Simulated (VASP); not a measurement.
# Hf3B4 (R-3m) in VASP: relaxation of cell and atoms with PBE

Aim: the relaxation of cell and atoms of Hf3B4 with PBE.

Everything below comes from runs of VASP 6.6.1. Logs are shortened: lines on timing, memory, paths and dates and some standing lists are left out, and cuts for length are marked.

**1. The cell of the first run**

It takes space group R-3m (No. 166, trigonal). The conventional cell has a = 3.154 Å, b = 3.154 Å, c = 28.896 Å, α = 90.00°, β = 90.00°, γ = 120.00°. Within 3.3 Å of Hf (site symmetry -3m) lie 12 B at 2.52 to 2.53 Å and 6 Hf at 3.15 Å. Hf (site symmetry 3m) has 6 B at 2.50 to 2.51 Å and 9 Hf at 3.15 to 3.25 Å within 3.3 Å. Within 2.4 Å of B (site symmetry 3m) lie 3 B at 1.82 Å. B (site symmetry 3m) has 3 B at 1.82 Å within 2.4 Å.

**2. Relaxation of cell and atoms, PBE**

INCAR reads:

```
SYSTEM = Hf3B4
ALGO = Normal
EDIFF = 1E-7
EDIFFG = -0.001
ENCUT = 640
GGA = PE
GGA_COMPAT = .False.
IBRION = 2
ISIF = 3
ISMEAR = 0
KPAR = 8
LASPH = .True.
LCHARG = .False.
LREAL = .False.
LWAVE = .False.
NELM = 120
NELMIN = 4
NSW = 80
PREC = Accurate
SIGMA = 0.1
```

KPOINTS reads:

```
k-points
0
Gamma
  12 12 12
  0 0 0
```

POSCAR reads:

```
Hf3B4
1.0
    1.5770886743      0.9105325707      9.6320459703
   -1.5770886743      0.9105325707      9.6320459703
    0.0000000000     -1.8210651413      9.6320459703
Hf B
3 4
Direct
    0.0000000000      0.0000000000      0.0000000000
    0.1200264340      0.1200264340      0.1200264340
    0.8799735660      0.8799735660      0.8799735660
    0.3941467123      0.3941467123      0.3941467123
    0.7270293648      0.7270293648      0.7270293648
    0.6058532877      0.6058532877      0.6058532877
    0.2729706352      0.2729706352      0.2729706352
```

Potentials or basis: VASP PAW PBE potentials, release 64 (Hf_pv, B).

Command:

```console
> cat potpaw_PBE.64/Hf_pv/POTCAR potpaw_PBE.64/B/POTCAR > POTCAR
> mpirun -np 8 vasp_std > vasp.out
```

OUTCAR:

```text
SYSTEM = Hf3B4
   EDIFF = 1E-7
   EDIFFG = -0.001
   ENCUT = 640
   GGA = PE
   IBRION = 2
   ISIF = 3
   ISMEAR = 0
   LASPH = .True.
   LREAL = .False.
   NELM = 120
   NELMIN = 4
   NSW = 80
   PREC = Accurate

 ion  position               nearest neighbor table
   1  0.000  0.000  0.000-   5 2.52   5 2.52   7 2.52   7 2.52   5 2.52   7 2.52   4 2.53   6 2.53
                             4 2.53   6 2.53   4 2.53   6 2.53   2 3.47   3 3.47
   2  0.120  0.120  0.120-   4 2.50   4 2.50   4 2.50   5 2.51   5 2.51   5 2.51   3 3.25   3 3.25
                             3 3.25   1 3.47
   3  0.880  0.880  0.880-   6 2.50   6 2.50   6 2.50   7 2.51   7 2.51   7 2.51   2 3.25   2 3.25
                             2 3.25   1 3.47
   4  0.394  0.394  0.394-   5 1.82   5 1.82   5 1.82   2 2.50   2 2.50   2 2.50   1 2.53   1 2.53
                             1 2.53
   5  0.727  0.727  0.727-   4 1.82   4 1.82   4 1.82   2 2.51   2 2.51   2 2.51   1 2.52   1 2.52
                             1 2.52
   6  0.606  0.606  0.606-   7 1.82   7 1.82   7 1.82   3 2.50   3 2.50   3 2.50   1 2.53   1 2.53
                             1 2.53
   7  0.273  0.273  0.273-   6 1.82   6 1.82   6 1.82   3 2.51   3 2.51   3 2.51   1 2.52   1 2.52
                             1 2.52

  LATTYP: Found a trigonal (rhomboedric) cell.
 ALAT       =     9.8026826850
 COS(alpha) =     0.9482330793

  Lattice vectors:

 A1 = (   1.5770886743,   0.9105325707,   9.6320459703)
 A2 = (  -1.5770886743,   0.9105325707,   9.6320459703)
 A3 = (   0.0000000000,  -1.8210651413,   9.6320459703)

Analysis of symmetry for initial positions (statically):
=====================================================================
 Subroutine PRICEL returns:
 Original cell was already a primitive cell.

 Routine SETGRP: Setting up the symmetry group for a
 trigonal (rhombohedral) supercell.

 Subroutine GETGRP returns: Found 12 space group operations
 (whereof 12 operations were pure point group operations)
 out of a pool of 12 trial point group operations.

The static configuration has the point symmetry D_3d.

Analysis of symmetry for dynamics (positions and initial velocities):
=====================================================================
 Subroutine PRICEL returns:
 Original cell was already a primitive cell.

 Routine SETGRP: Setting up the symmetry group for a
 trigonal (rhombohedral) supercell.

 Subroutine GETGRP returns: Found 12 space group operations
 (whereof 12 operations were pure point group operations)
 out of a pool of 12 trial point group operations.

The dynamic configuration has the point symmetry D_3d.

 Subroutine INISYM returns: Found 12 space group operations
 (whereof 12 operations are pure point group operations),
 and found     1 'primitive' translations

----------------------------------------------------------------------------------------

                                     Primitive cell

  volume of cell :      82.9892

  direct lattice vectors                    reciprocal lattice vectors
     1.577088674  0.910532571  9.632045970     0.317039877  0.183043059  0.034606701
    -1.577088674  0.910532571  9.632045970    -0.317039877  0.183043059  0.034606701
     0.000000000 -1.821065141  9.632045970     0.000000000 -0.366086117  0.034606701

  length of vectors
     9.802682685  9.802682685  9.802682685     0.367718192  0.367718192  0.367718192

  position of ions in fractional coordinates (direct lattice)
     0.000000000  0.000000000  0.000000000
     0.120026434  0.120026434  0.120026434
     0.879973566  0.879973566  0.879973566
     0.394146712  0.394146712  0.394146712
     0.727029365  0.727029365  0.727029365
     0.605853288  0.605853288  0.605853288
     0.272970635  0.272970635  0.272970635

  ion indices of the primitive-cell ions
   primitive index   ion index
                 1           1
                 2           2
                 3           3
                 4           4
                 5           5
                 6           6
                 7           7

----------------------------------------------------------------------------------------

 KPOINTS: k-points

Automatic generation of k-mesh.
 Grid dimensions read from file:
 generate k-points for:   12   12   12

 Generating k-lattice:

  Cartesian coordinates                     Fractional coordinates (reciprocal lattice)
     0.026419990  0.015253588  0.002883892     0.083333333 -0.000000000 -0.000000000
    -0.026419990  0.015253588  0.002883892    -0.000000000  0.083333333 -0.000000000
     0.000000000 -0.030507176  0.002883892    -0.000000000 -0.000000000  0.083333333

  Length of vectors
     0.030643183  0.030643183  0.030643183

  Shift w.r.t. Gamma in fractional coordinates (k-lattice)
     0.000000000  0.000000000  0.000000000

 Subroutine IBZKPT returns following result:
 ===========================================

 Found    189 irreducible k-points:

 Following reciprocal coordinates:
            Coordinates               Weight
  0.000000  0.000000  0.000000      1.000000
  0.083333  0.000000  0.000000      6.000000
  0.166667  0.000000  0.000000      6.000000
  0.250000 -0.000000  0.000000      6.000000
  0.333333  0.000000 -0.000000      6.000000
  0.416667 -0.000000  0.000000      6.000000
[... 16 lines left out ...]
  0.500000  0.166667 -0.000000     12.000000
 -0.416667  0.166667  0.000000     12.000000
 [... further k-points ...]
   k-points           NKPTS =    189   k-points in BZ     NKDIM =    189   number of bands    NBANDS=     25
   number of dos      NEDOS =    301   number of ions     NIONS =      7
   total plane-waves  NPLWV = 592704
   dimension x,y,z NGX =    84 NGY =   84 NGZ =   84
   dimension x,y,z NGXF=   168 NGYF=  168 NGZF=  168
   ions per type =               3   4
   NGX,Y,Z   is equivalent  to a cutoff of  14.25, 14.25, 14.25 a.u.
   NGXF,Y,Z  is equivalent  to a cutoff of  28.49, 28.49, 28.49 a.u.
 SYSTEM =  Hf3B4
   PREC   = accura    normal or accurate (medium, high low for compatibility)
   ISTART =      0    job   : 0-new  1-cont  2-samecut
   ICHARG =      2    charge: 1-file 2-atom 10-const
   ISPIN  =      1    spin polarized calculation?
   LNONCOLLINEAR =      F non collinear calculations
   LSORBIT =      F    spin-orbit coupling
   LASPH  =      T    aspherical Exc in radial PAW
   ENCUT  =  640.0 eV  47.04 Ry    6.86 a.u.  20.22 20.22 20.22*2*pi/ulx,y,z
   NELM   =    120;   NELMIN=  4; NELMDL= -5     # of ELM steps
   EDIFF  = 0.1E-06   stopping-criterion for ELM
   LREAL  =      F    real-space projection
   EDIFFG = -.1E-02   stopping-criterion for IOM
   NSW    =     80    number of steps for IOM
   IBRION =      2    ionic relax: 0-MD 1-quasi-New 2-CG
   NFREE  =      1    steps in history (QN), initial steepest desc. (CG)
   ISIF   =      3    stress and relaxation
   ISYM   =      2    0-nonsym 1-usesym 2-fastsym
   POTIM  = 0.5000    time-step for ionic-motion
   TEBEG  =    0.0;   TEEND  =   0.0 temperature during run
   PSTRESS=    0.0 pullay stress
   NELECT =      42.0000    total number of electrons
   NUPDOWN=      -1.0000    fix difference up-down
   EMIN   =  10.00;   EMAX   =-10.00  energy-range for DOS
   EFERMI =   0.00;   METHOD = LEGACY
   ISMEAR =     0;   SIGMA  =   0.10  broadening in eV -4-tet -1-fermi 0-gaus
   EFERMI_NEDOS =   21; number of points for ismear=-14 and -15
   IALGO  =     38    algorithm
   IMIX   =      4    mixing-type and parameters
     AMIX     =   0.40;   BMIX     =  1.00
     AMIX_MAG =   1.60;   BMIX_MAG =  1.00
  volume/ion in A,a.u.               =      11.86        80.01
  Fermi-wavevector in a.u.,A,eV,Ry     =   1.304620  2.465375 23.157580  1.702034
  Thomas-Fermi vector in A             =   2.435544
   LORBIT       =      0    0 simple, 1 ext, 2 COOP (PROOUT), +10 PAW based schemes
   GGA     = PE    functional components
   LHFCALC =     F    Hartree Fock is set to
   AEXX    =    0.0000 exact exchange contribution
   IVDW    =     0    specifies the selected vdW correction
   LEPSILON=     F    determine dielectric tensor
   LRPA    =     F    only Hartree local field effects (RPA)
 conjugate gradient relaxation of ions
 non-spin polarized calculation
 Gauss-broadening in eV      SIGMA  =   0.10
  energy-cutoff  :      640.00
  volume of cell :       82.99
 maximum number of plane-waves:      3100
 NGX is ok and might be reduce to    84

--------------------------------------- Ionic step        1  -------------------------------------------

 number of electron      42.0000000 magnetization

 Free energy of the ion-electron system (eV)
  ---------------------------------------------------
  ext. energy  EPLUGINS =         0.00000000
  ---------------------------------------------------
  free energy    TOTEN  =       -62.62324909 eV

  energy without entropy =      -62.61278602  energy(sigma->0) =      -62.61801756

------------------------ aborting loop because EDIFF is reached ----------------------------------------

  FORCE on cell =-STRESS in cart. coord.  units (eV):
  Direction    XX          YY          ZZ          XY          YZ          ZX
  --------------------------------------------------------------------------------------
  -------------------------------------------------------------------------------------
  Total       -0.2665963     -0.2665963     -0.1513393      0.0000000     -0.0000000      0.0000000
  in kB       -5.1468711     -5.1468711     -2.9217352      0.0000000     -0.0000000      0.0000000
  external PRESSURE =      -4.4051592 kB  Pullay stress =       0.0000000 kB
[... 231 lines left out ...]
  energy  without entropy=      -62.6131027585  energy(sigma->0) =      -62.61831931

--------------------------------------- Ionic step        7  -------------------------------------------

 number of electron      42.0000000 magnetization

 Free energy of the ion-electron system (eV)
  ---------------------------------------------------
  ext. energy  EPLUGINS =         0.00000000
  ---------------------------------------------------
  free energy    TOTEN  =       -62.62353627 eV

  energy without entropy =      -62.61310491  energy(sigma->0) =      -62.61832059

 E-fermi :   6.4832     XC(G=0): -12.1727

 val. band max:        6.4827950217   @ k =   0.3333   0.2500   0.1667
 cond. band min:       6.4841127921   @ k =   0.4167   0.2500   0.2500
 fundamental gap:      0.0013177705
 Fermi energy:         6.4832232292

 k-point     1 :       0.0000    0.0000    0.0000
  band No.  band energies     occupation
      1     -24.1306      2.00000
      2     -24.0295      2.00000
      3     -23.7674      2.00000
      4     -23.4438      2.00000
      5     -23.4438      2.00000
      6     -23.4092      2.00000
[... 661 lines left out ...]
     24      10.3389      0.00000
     25      10.6827      0.00000

 [... further k-points ...]

------------------------ aborting loop because EDIFF is reached ----------------------------------------

  FORCE on cell =-STRESS in cart. coord.  units (eV):
  Direction    XX          YY          ZZ          XY          YZ          ZX
  --------------------------------------------------------------------------------------
  -------------------------------------------------------------------------------------
  Total        0.0013012      0.0013012     -0.0001757      0.0000000     -0.0000000      0.0000000
  in kB        0.0251681      0.0251681     -0.0033988      0.0000000     -0.0000000      0.0000000
  external PRESSURE =       0.0156458 kB  Pullay stress =       0.0000000 kB
[... 22 lines left out ...]
  FREE ENERGIE OF THE ION-ELECTRON SYSTEM (eV)
  ---------------------------------------------------
  free  energy   TOTEN  =       -62.6235362731 eV

  energy  without entropy=      -62.6131049109  energy(sigma->0) =      -62.61832059

 reached required accuracy - stopping structural energy minimisation
```

Run time: 37 min. Hardware: 8 MPI ranks of AMD EPYC 9R45 (Zen 5), shared host; peak memory 1.6 GiB.

What came out:

```
Free energy                           : -62.6235 eV
Relaxed volume                        : 11.83 Å³/atom
Relaxed cell                          : a = 9.801 Å, b = 9.801 Å, c = 9.801 Å, α = 18.50°, β = 18.50°, γ = 18.50°
Space group after relaxing (to 0.1 Å) : R-3m (No. 166)
Energy gained by relaxing             : 0.0 meV/atom
Ionic steps                           : 7
Pressure after relaxing               : 0.0 GPa
Band gap on the k mesh                : zero (bands 21 and 22 overlap by 1.67 eV)
```

The path:
| step | energy change (eV) | largest force (eV/Å) | pressure (GPa) | volume (Å³) |
| --- | --- | --- | --- | --- |
| 1 | 0.0000 | 0.0273 | -0.44 | 82.99 |
| 2 | 0.0001 | 0.0185 | 0.61 | 82.60 |
| 3 | -0.0003 | 0.0070 | 0.03 | 82.81 |
| 4 | -0.0003 | 0.0073 | 0.02 | 82.82 |
| 5 | -0.0003 | 0.0032 | 0.00 | 82.83 |
| 6 | -0.0003 | 0.0021 | 0.00 | 82.83 |
| 7 | -0.0003 | 0.0007 | 0.00 | 82.83 |

Final structure:
```xyz
7
Lattice="1.5757 0.9097 9.6304 -1.5757 0.9097 9.6304 0.0000 -1.8195 9.6304" Properties=species:S:1:pos:R:3 pbc="T T T"
Hf    0.0000    0.0000    0.0000
Hf    0.0000    0.0000    3.4666
Hf    0.0000    0.0000   25.4245
B     0.0000    0.0000   11.3876
B     0.0000    0.0000   21.0052
B     0.0000    0.0000   17.5035
B     0.0000    0.0000    7.8859
```

Caveat: spin-orbit coupling is left out, which moves the levels of the heavy elements.
